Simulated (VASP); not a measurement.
Here is a VASP 6.6.1 calculation.

The input INCAR:

```
SYSTEM = Hf2Si
PREC = Accurate ; ENCUT = 520
EDIFF = 1E-7 ; ISMEAR = 0
SIGMA = 0.1 ; LREAL = .False.
LASPH = .True. ; NELM = 80
ALGO = Fast ; ISIF = 2
LWAVE = .False. ; LCHARG = .False.
GGA = PS ; NBANDS = 60
```

File KPOINTS:

```
Automatic mesh
0
Gamma
  6 6 8
  0 0 0
```

File POSCAR:

```
Hf2Si
1.0
    6.5106518753      0.0000000000      0.0000000000
    0.0000000000      6.5106518753      0.0000000000
    0.3085929160      0.0000000000      5.1432152662
Hf Si
8 4
Direct
    0.1570136290      0.3430345411      0.0047996384
    0.8429863710      0.3430345411      0.4952003616
    0.8429863710      0.6569654589     -0.0047996384
    0.1570136290      0.6569654589      0.5047996384
    0.6570136290      0.8430345411      0.5047996384
    0.3429863710      0.8430345411     -0.0047996384
    0.3429863710      0.1569654589      0.4952003616
    0.6570136290      0.1569654589      0.0047996384
    0.0000000000     -0.0016082270      0.2500000000
    0.0000000000      0.0016082270      0.7500000000
    0.5000000000      0.4983917730      0.7500000000
    0.5000000000      0.5016082270      0.2500000000
```

Potentials or basis: VASP PAW PBE potentials, release 64 (Hf_pv, Si).

The run is started by

```bash
$ cat potpaw_PBE.64/Hf_pv/POTCAR potpaw_PBE.64/Si/POTCAR > POTCAR
$ mpirun -np 1 vasp_std > vasp.out
```

Q: Estimate the largest force.

A: 0.010 eV/Å.

Q: What does it give for the pressure?

A: 0.3 GPa.

Q: Estimate the band gap on the k mesh.

A: Zero (bands 48 and 49 overlap by 0.65 eV).

Stress tensor (GPa, compression positive):
```
 0.20  0.00 -7.55
 0.00  0.14  0.00
-7.55  0.00  0.51
```

Caveat: the cell differs from its parent crystal (shear of c along a, cell held: +6.0 %, then relaxed in part); the PAW data sets were made with another functional, which shifts forces and pressure a little; spin-orbit coupling is left out, which moves the levels of the heavy elements.

Time and hardware: the PBEsol single point behind this (12 atoms in its input) needed 21 min of wall time on one MPI rank of AMD EPYC 7R13 (Zen 3). The host was shared, so the time is rough.
